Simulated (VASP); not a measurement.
# LiBr (P1) in VASP: a series of runs

The runs below take LiBr through single point, with PBE.

Everything below comes from runs of VASP 6.6.1. Logs are shortened: lines on timing, memory, paths and dates and some standing lists are left out, and cuts for length are marked.

## 1. The cell of the first run

The typed cell holds 2 atoms: a = 3.890 Å, b = 3.890 Å, c = 3.890 Å, α = 60.00°, β = 60.00°, γ = 60.00°.

## 2. Single point, PBE

Input file INCAR:

```
SYSTEM = LiBr
PREC = Accurate
ENCUT = 750
EDIFF = 1E-6
ISMEAR = 0
SIGMA = 0.01
LREAL = .False.
LASPH = .True.
NELM = 120
ALGO = Normal
ISIF = 2
LWAVE = .False.
LCHARG = .False.
GGA = PE
NBANDS = 12
GGA_COMPAT = .False.
```

Input file KPOINTS:

```
Automatic mesh
0
Gamma
  3 3 3
  0 0 0
```

Input file POSCAR:

```
LiBr
1.0
    0.0000000000      2.7506500000      2.7506500000
    2.7506500000      0.0000000000      2.7506500000
    2.7506500000      2.7506500000      0.0000000000
Li Br
1 1
Direct
    0.0098759361      0.0013783479     -0.0002827020
    0.4991422335      0.4998802845      0.5000245541
```

Potentials or basis: VASP PAW PBE potentials, release 64 (Li_sv, Br).

Launch:

```sh
$ cat potpaw_PBE.64/Li_sv/POTCAR potpaw_PBE.64/Br/POTCAR > POTCAR
$ mpirun -np 1 vasp_std > vasp.out
```

OUTCAR:

```text
SYSTEM = LiBr
   PREC = Accurate
   ENCUT = 750
   EDIFF = 1E-6
   ISMEAR = 0
   LREAL = .False.
   LASPH = .True.
   NELM = 120
   ISIF = 2
   GGA = PE

 ion  position               nearest neighbor table
   1  0.010  0.001  1.000-
   2  0.499  0.500  0.500-

  LATTYP: Found a face centered cubic cell.
 ALAT       =     5.5013000000

  Lattice vectors:

 A1 = (   0.0000000000,   2.7506500000,   2.7506500000)
 A2 = (   2.7506500000,   0.0000000000,   2.7506500000)
 A3 = (   2.7506500000,   2.7506500000,   0.0000000000)

Analysis of symmetry for initial positions (statically):
=====================================================================
 Subroutine PRICEL returns:
 Original cell was already a primitive cell.

 Routine SETGRP: Setting up the symmetry group for a
 face centered cubic supercell.

 Subroutine GETGRP returns: Found  1 space group operations
 (whereof  1 operations were pure point group operations)
 out of a pool of 48 trial point group operations.

The static configuration has the point symmetry C_1 .

Analysis of symmetry for dynamics (positions and initial velocities):
=====================================================================
 Subroutine PRICEL returns:
 Original cell was already a primitive cell.

 Routine SETGRP: Setting up the symmetry group for a
 face centered cubic supercell.

 Subroutine GETGRP returns: Found  1 space group operations
 (whereof  1 operations were pure point group operations)
 out of a pool of 48 trial point group operations.

The dynamic configuration has the point symmetry C_1 .

 Subroutine INISYM returns: Found  1 space group operations
 (whereof  1 operations are pure point group operations),
 and found     1 'primitive' translations

----------------------------------------------------------------------------------------

                                     Primitive cell

  volume of cell :      41.6233

  direct lattice vectors                    reciprocal lattice vectors
     0.000000000  2.750650000  2.750650000    -0.181775217  0.181775217  0.181775217
     2.750650000  0.000000000  2.750650000     0.181775217 -0.181775217  0.181775217
     2.750650000  2.750650000  0.000000000     0.181775217  0.181775217 -0.181775217

  length of vectors
     3.890006535  3.890006535  3.890006535     0.314843911  0.314843911  0.314843911
[... 75 lines left out ...]
   NFREE  =      0    steps in history (QN), initial steepest desc. (CG)
   ISIF   =      2    stress and relaxation
   ISYM   =      2    0-nonsym 1-usesym 2-fastsym
   POTIM  = 0.5000    time-step for ionic-motion
   TEBEG  =    0.0;   TEEND  =   0.0 temperature during run
   PSTRESS=    0.0 pullay stress
   NELECT =      10.0000    total number of electrons
   NUPDOWN=      -1.0000    fix difference up-down
   EMIN   =  10.00;   EMAX   =-10.00  energy-range for DOS
   EFERMI =   0.00;   METHOD = LEGACY
   ISMEAR =     0;   SIGMA  =   0.01  broadening in eV -4-tet -1-fermi 0-gaus
   EFERMI_NEDOS =   21; number of points for ismear=-14 and -15
   IALGO  =     38    algorithm
   IMIX   =      4    mixing-type and parameters
     AMIX     =   0.40;   BMIX     =  1.00
     AMIX_MAG =   1.60;   BMIX_MAG =  1.00
  volume/ion in A,a.u.               =      20.81       140.44
  Fermi-wavevector in a.u.,A,eV,Ry     =   1.017723  1.923217 14.092366  1.035760
  Thomas-Fermi vector in A             =   2.151140
   LORBIT       =      0    0 simple, 1 ext, 2 COOP (PROOUT), +10 PAW based schemes
   GGA     = PE    functional components
   LHFCALC =     F    Hartree Fock is set to
   AEXX    =    0.0000 exact exchange contribution
   IVDW    =     0    specifies the selected vdW correction
   LEPSILON=     F    determine dielectric tensor
   LRPA    =     F    only Hartree local field effects (RPA)
 non-spin polarized calculation
 Gauss-broadening in eV      SIGMA  =   0.01
  energy-cutoff  :      750.00
  volume of cell :       41.62
 maximum number of plane-waves:      1948
   NGX = 17   NGY = 17   NGZ = 17

 number of electron      10.0000000 magnetization

 Free energy of the ion-electron system (eV)
  ---------------------------------------------------
  ext. energy  EPLUGINS =         0.00000000
  ---------------------------------------------------
  free energy    TOTEN  =        -6.56822484 eV

  energy without entropy =       -6.56822484  energy(sigma->0) =       -6.56822484

 E-fermi :   0.4470     XC(G=0):  -8.4060

 val. band max:        0.3550284075   @ k =   0.0000   0.0000   0.0000
 cond. band min:       5.2798454098   @ k =   0.0000   0.0000   0.0000
 fundamental gap:      4.9248170023
 Fermi energy:         0.4469572861

 k-point     1 :       0.0000    0.0000    0.0000
  band No.  band energies     occupation
      1     -44.1195      2.00000
      2     -13.0689      2.00000
      3       0.3527      2.00000
      4       0.3547      2.00000
      5       0.3550      2.00000
      6       5.2798      0.00000
      7      10.8208      0.00000
      8      10.8226      0.00000
      9      10.8320      0.00000
     10      12.5472      0.00000
     11      12.5686      0.00000
     12      12.5720      0.00000
[... 181 lines left out ...]
 k-point    14 :       0.3333   -0.3333   -0.3333
  band No.  band energies     occupation
      1     -44.1183      2.00000
      2     -12.4571      2.00000
      3      -1.8498      2.00000
      4      -1.7525      2.00000
      5      -0.3207      2.00000
      6       7.0987      0.00000
      7       9.6712      0.00000
      8       9.8984      0.00000
      9      10.3790      0.00000
     10      12.7620      0.00000
     11      14.7794      0.00000
     12      16.3045      0.00000

------------------------ aborting loop because EDIFF is reached ----------------------------------------

  FORCE on cell =-STRESS in cart. coord.  units (eV):
  Direction    XX          YY          ZZ          XY          YZ          ZX
  --------------------------------------------------------------------------------------
  -------------------------------------------------------------------------------------
  Total        0.2297699      0.2357824      0.2381475     -0.0000249      0.0000680     -0.0000083
  in kB        8.8443854      9.0758203      9.1668584     -0.0009590      0.0026159     -0.0003194
  external PRESSURE =       9.0290214 kB  Pullay stress =       0.0000000 kB

 VOLUME and BASIS-vectors are now :
 -----------------------------------------------------------------------------
  energy-cutoff  :      750.00
  volume of cell :       41.62
      direct lattice vectors                 reciprocal lattice vectors
     0.000000000  2.750650000  2.750650000    -0.181775217  0.181775217  0.181775217
     2.750650000  0.000000000  2.750650000     0.181775217 -0.181775217  0.181775217
     2.750650000  2.750650000  0.000000000     0.181775217  0.181775217 -0.181775217

 POSITION                                       TOTAL-FORCE (eV/Angst)
 -----------------------------------------------------------------------------------
      2.75366      2.77704      0.03096        -0.001367     -0.012131     -0.014344
      2.75039      2.74836      2.74796         0.001367      0.012131      0.014344
 -----------------------------------------------------------------------------------
    total drift:                                0.000005      0.000034     -0.000043

  FREE ENERGIE OF THE ION-ELECTRON SYSTEM (eV)
  ---------------------------------------------------
  free  energy   TOTEN  =        -6.5682248407 eV

  energy  without entropy=       -6.5682248407  energy(sigma->0) =       -6.56822484
```

OSZICAR:

```text
N       E                     dE             d eps       ncg     rms          rms(c)
DAV:   1     0.481415893184E+02    0.48142E+02   -0.44994E+03   336   0.934E+02
DAV:   2    -0.328593809950E+01   -0.51428E+02   -0.49892E+02   428   0.156E+02
DAV:   3    -0.648302642475E+01   -0.31971E+01   -0.31852E+01   412   0.381E+01
DAV:   4    -0.660367274601E+01   -0.12065E+00   -0.12041E+00   468   0.665E+00
DAV:   5    -0.660436819417E+01   -0.69545E-03   -0.69544E-03   416   0.550E-01    0.191E+00
DAV:   6    -0.656330665108E+01    0.41062E-01   -0.74431E-02   420   0.127E+00    0.117E+00
DAV:   7    -0.656524155108E+01   -0.19349E-02   -0.46845E-02   424   0.114E+00    0.460E-01
DAV:   8    -0.656818976096E+01   -0.29482E-02   -0.48396E-03   352   0.491E-01    0.654E-02
DAV:   9    -0.656818871674E+01    0.10442E-05   -0.12247E-04   416   0.811E-02    0.298E-02
DAV:  10    -0.656822343958E+01   -0.34723E-04   -0.59559E-05   404   0.509E-02    0.156E-02
DAV:  11    -0.656822483324E+01   -0.13937E-05   -0.50684E-06   424   0.137E-02    0.349E-03
DAV:  12    -0.656822484070E+01   -0.74563E-08   -0.30037E-07   324   0.411E-03
   1 F= -.65682248E+01 E0= -.65682248E+01  d E =-.651746E-40
```

Run time: 21 s. Hardware: 1 thread of Intel Xeon 8259CL, shared host; peak memory 0.2 GiB.

Results:

| Property | Result |
| --- | --- |
| Free energy | -6.5682 eV |
| Pressure | 0.9 GPa |
| Largest force | 0.019 eV/Å |
| Band gap on the k mesh | 4.92 eV |

Forces on the atoms (eV/Å):
```
Li  -0.001 -0.012 -0.014
Br   0.001  0.012  0.014
```

Levels at points of the mesh, in eV from the valence-band top:
| k point | band 1 | band 2 | band 3 | band 4 | band 5 | band 6 | band 7 | band 8 | band 9 | band 10 |
| --- | --- | --- | --- | --- | --- | --- | --- | --- | --- | --- |
| (0.00, 0.00, 0.00) | -44.47 | -13.42 | 0.00 | 0.00 | 0.00 | 4.92 | 10.47 | 10.47 | 10.48 | 12.19 |

Caveat: the k points lie up to 0.66 Å⁻¹ apart.

## 3. Single point, PBE

Input file INCAR:

```
SYSTEM = LiBr
ALGO = Normal ; EDIFF = 1E-6
ENCUT = 750 ; GGA = PE
GGA_COMPAT = .FALSE. ; ISIF = 2
ISMEAR = 0 ; LASPH = .TRUE.
LCHARG = .FALSE. ; LREAL = .FALSE.
LWAVE = .FALSE. ; NBANDS = 12
NELM = 120 ; PREC = Accurate
SIGMA = 0.01
```

Input file KPOINTS:

```
k-points
0
G
  3 3 3
  0 0 0
```

Input file POSCAR:

```
LiBr
1.0
    0.0000000000      2.7506500000      2.7506500000
    2.7506500000      0.0000000000      2.7506500000
    2.7506500000      2.7506500000      0.0000000000
Li Br
1 1
Direct
    0.0131579668      0.0018363948     -0.0003766230
    0.4988571757      0.4998405011      0.5000327118
```

Potentials or basis: VASP PAW PBE potentials, release 64 (Li_sv, Br).

Launch:

```sh
$ cat potpaw_PBE.64/Li_sv/POTCAR potpaw_PBE.64/Br/POTCAR > POTCAR
$ mpirun -np 1 vasp_std > vasp.out
```

It took 22 s on 1 thread of Intel Xeon 8259CL, shared host; peak memory 0.21 GiB.

Results (log left out):

```
Free energy            : -6.5679 eV
Pressure               : 0.9 GPa
Largest force          : 0.025 eV/Å
Band gap on the k mesh : 4.92 eV
```

Forces in eV/Å, atoms in the order of the input:
```
Li  -0.002 -0.016 -0.019
Br   0.002  0.016  0.019
```

Levels at points of the mesh, in eV from the valence-band top:
```csv
k point,band 2,band 3,band 4,band 5,band 6,band 7,band 8,band 9
"(0.00, 0.00, 0.00)",-13.42,0.00,0.00,0.00,4.92,10.46,10.46,10.48
```

Caveat: the k points lie up to 0.66 Å⁻¹ apart.

## 4. Single point, PBE

Input file INCAR:

```
SYSTEM = LiBr
  PREC = Accurate
  ENCUT = 750
  EDIFF = 1E-6
  ISMEAR = 0
  SIGMA = 0.01
  LREAL = .FALSE.
  LASPH = .TRUE.
  NELM = 120
  ALGO = Normal
  ISIF = 2
  LWAVE = .FALSE.
  LCHARG = .TRUE.
  GGA = PE
  LELF = .TRUE.
  LVHAR = .TRUE.
  NBANDS = 12
  GGA_COMPAT = .FALSE.
```

Input file KPOINTS:

```
Automatic mesh
0
G
  3 3 3
  0 0 0
```

Input file POSCAR:

```
LiBr
1.0
    0.0000000000      2.7506500000      2.7506500000
    2.7506500000      0.0000000000      2.7506500000
    2.7506500000      2.7506500000      0.0000000000
Li Br
1 1
Direct
    0.0164314064      0.0022932175     -0.0004702450
    0.4985728642      0.4998008239      0.5000408435
```

Launch:

```sh
$ cat potpaw_PBE.64/Li_sv/POTCAR potpaw_PBE.64/Br/POTCAR > POTCAR
$ mpirun -np 1 vasp_std > vasp.out
```

Wall time 25 s (1 thread of Intel Xeon 8259CL, shared host); peak memory 0.21 GiB.

Results (log left out):

| Property | Result |
| --- | --- |
| Free energy | -6.5675 eV |
| Pressure | 0.9 GPa |
| Largest force | 0.032 eV/Å |
| Band gap on the k mesh | 4.92 eV |

Forces in eV/Å, atoms in the order of the input:
```
Li  -0.002 -0.020 -0.024
Br   0.002  0.020  0.024
```

Stress tensor (GPa, compression positive):
```
0.88 0.00 0.00
0.00 0.94 0.00
0.00 0.00 0.97
```

Levels at points of the mesh, in eV from the valence-band top:
```
           k point  band 3  band 4  band 5  band 6  band 7  band 8
(0.00, 0.00, 0.00)   -0.01    0.00    0.00    4.92   10.45   10.45
```

Caveat: the k points lie up to 0.66 Å⁻¹ apart.

## 5. Single point, PBE

Input file INCAR:

```
PREC     = Accurate       # precision mode
ENCUT    = 750            # plane-wave cutoff, eV
EDIFF    = 1E-6           # SCF threshold, eV
ISMEAR   = 0              # smearing method
SIGMA    = 0.01           # smearing width, eV
LREAL    = F              # projectors in reciprocal space
LASPH    = T              # aspherical terms in the spheres
NELM     = 120            # most SCF steps
ALGO     = Normal         # electronic algorithm
ISIF     = 2              # what is computed and relaxed
LWAVE    = F              # write WAVECAR
LCHARG   = F              # write CHGCAR
GGA      = PE             # functional
NBANDS   = 12             # bands
GGA_COMPAT= F
```

Input file KPOINTS:

```
regular mesh
0
Gamma
  3 3 3
```

Input file POSCAR:

```
LiBr
1.0
    0.0000000000      2.7506500000      2.7506500000
    2.7506500000      0.0000000000      2.7506500000
    2.7506500000      2.7506500000      0.0000000000
Li Br
1 1
Direct
    0.0196940277      0.0027484818     -0.0005634548
    0.4982894924      0.4997612820      0.5000489396
```

Launch:

```sh
$ cat potpaw_PBE.64/Li_sv/POTCAR potpaw_PBE.64/Br/POTCAR > POTCAR
$ mpirun -np 1 vasp_std > vasp.out
```

It took 23 s on 1 thread of Intel Xeon 8259CL, shared host; peak memory 0.21 GiB.

The run converged. Its results:

| Quantity | Value |
| --- | --- |
| Free energy | -6.5670 eV |
| Pressure | 0.9 GPa |
| Largest force | 0.038 eV/Å |
| Band gap on the k mesh | 4.92 eV |

Forces on the atoms (eV/Å):
```
Li  -0.003 -0.025 -0.029
Br   0.003  0.025  0.029
```

Stress tensor (GPa, compression positive):
```
0.87 0.00 0.00
0.00 0.97 0.00
0.00 0.00 1.00
```

Levels at points of the mesh, in eV from the valence-band top:
| k point | band 3 | band 4 | band 5 | band 6 | band 7 | band 8 |
| --- | --- | --- | --- | --- | --- | --- |
| (0.00, 0.00, 0.00) | -0.01 | 0.00 | 0.00 | 4.92 | 10.43 | 10.44 |

Caveat: the k points lie up to 0.66 Å⁻¹ apart.

## 6. Single point, PBE

Input file INCAR:

```
  PREC = Accurate
  ENCUT = 750
  EDIFF = 1E-6
  ISMEAR = 0
  SIGMA = 0.01
  LREAL = False
  LASPH = True
  NELM = 120
  ALGO = Normal
  ISIF = 2
  LWAVE = False
  LCHARG = False
  GGA = PE
  NBANDS = 12
  GGA_COMPAT = False
```

KPOINTS is that of step 5.

Input file POSCAR:

```
LiBr
1.0
    0.0000000000      2.7506500000      2.7506500000
    2.7506500000      0.0000000000      2.7506500000
    2.7506500000      2.7506500000      0.0000000000
Li Br
1 1
Direct
    0.0229435529      0.0032018353     -0.0006561136
    0.4980072584      0.4997219061      0.5000569878
```

Potentials or basis: VASP PAW PBE potentials, release 64 (Li_sv, Br).

Launch:

```sh
$ cat potpaw_PBE.64/Li_sv/POTCAR potpaw_PBE.64/Br/POTCAR > POTCAR
$ mpirun -np 1 vasp_std > vasp.out
```

Wall time 21 s (1 thread of Intel Xeon 8259CL, shared host); peak memory 0.2 GiB.

Results (log left out):

```
Free energy            : -6.5664 eV
Pressure               : 1.0 GPa
Largest force          : 0.045 eV/Å
Band gap on the k mesh : 4.92 eV
```

Forces on the atoms (eV/Å):
```
Li  -0.003 -0.029 -0.035
Br   0.003  0.029  0.035
```

Stress tensor (GPa, compression positive):
```
0.87 0.00 0.00
0.00 1.00 0.00
0.00 0.00 1.04
```

Levels at points of the mesh, in eV from the valence-band top:
```tsv
k point	band 1	band 2	band 3	band 4	band 5	band 6	band 7	band 8	band 9	band 10
(0.00, 0.00, 0.00)	-44.47	-13.43	-0.01	0.00	0.00	4.92	10.42	10.43	10.47	12.15
```

Caveat: the k points lie up to 0.66 Å⁻¹ apart.

## 7. Single point, PBE

Input file INCAR:

```
SYSTEM = LiBr
PREC = Accurate
ENCUT = 750
EDIFF = 1E-6
ISMEAR = 0
SIGMA = 0.01
LREAL = .False.
LASPH = .True.
NELM = 120
ALGO = Normal
ISIF = 2
LWAVE = .False.
LCHARG = .True.
GGA = PE
LELF = .True.
LVHAR = .True.
NBANDS = 12
GGA_COMPAT = .False.
```

Input file KPOINTS:

```
Automatic mesh
0
Gamma
  3 3 3
  0 0 0
```

Input file POSCAR:

```
LiBr
1.0
    0.0000000000      2.7506500000      2.7506500000
    2.7506500000      0.0000000000      2.7506500000
    2.7506500000      2.7506500000      0.0000000000
Li Br
1 1
Direct
    0.0261776437      0.0036529038     -0.0007480527
    0.4977263652      0.4996827286      0.5000649736
```

Launch:

```sh
$ cat potpaw_PBE.64/Li_sv/POTCAR potpaw_PBE.64/Br/POTCAR > POTCAR
$ mpirun -np 1 vasp_std > vasp.out
```

It took 28 s on 1 thread of Intel Xeon 8259CL, shared host; peak memory 0.21 GiB.

Results (log left out):

| Quantity | Value |
| --- | --- |
| Free energy | -6.5656 eV |
| Pressure | 1.0 GPa |
| Largest force | 0.052 eV/Å |
| Band gap on the k mesh | 4.92 eV |

Forces on the atoms (eV/Å):
```
Li  -0.003 -0.033 -0.040
Br   0.003  0.033  0.040
```

Stress tensor (GPa, compression positive):
```
0.86 0.00 0.00
0.00 1.03 0.00
0.00 0.00 1.09
```

Levels at points of the mesh, in eV from the valence-band top:
```tsv
k point	band 1	band 2	band 3	band 4	band 5	band 6	band 7	band 8	band 9	band 10
(0.00, 0.00, 0.00)	-44.47	-13.43	-0.02	0.00	0.00	4.92	10.40	10.41	10.47	12.13
```

Caveat: the k points lie up to 0.66 Å⁻¹ apart.

## 8. Summary

| cell | gap on the mesh (eV) | pressure (GPa) | largest force (eV/Å) |
| --- | --- | --- | --- |
| as given, atomic positions A | 4.92 | 0.9 | 0.02 |
| as given, atomic positions B | 4.92 | 0.9 | 0.03 |
| as given, atomic positions C | 4.92 | 0.9 | 0.03 |
| as given, atomic positions D | 4.92 | 0.9 | 0.04 |
| as given, atomic positions E | 4.92 | 1.0 | 0.05 |
| as given, atomic positions F | 4.92 | 1.0 | 0.05 |

Alike in all rows: task single point; level PBE; potentials or basis VASP PAW PBE potentials, release 64 (Li_sv, Br); no spin polarisation; k mesh 3 × 3 × 3; cutoff (eV) 750; smearing gaussian 0.01 eV.

Caveats: all runs use coarse meshes.

Total energies depend on the potentials used, so only differences within one code and one set of settings carry meaning.
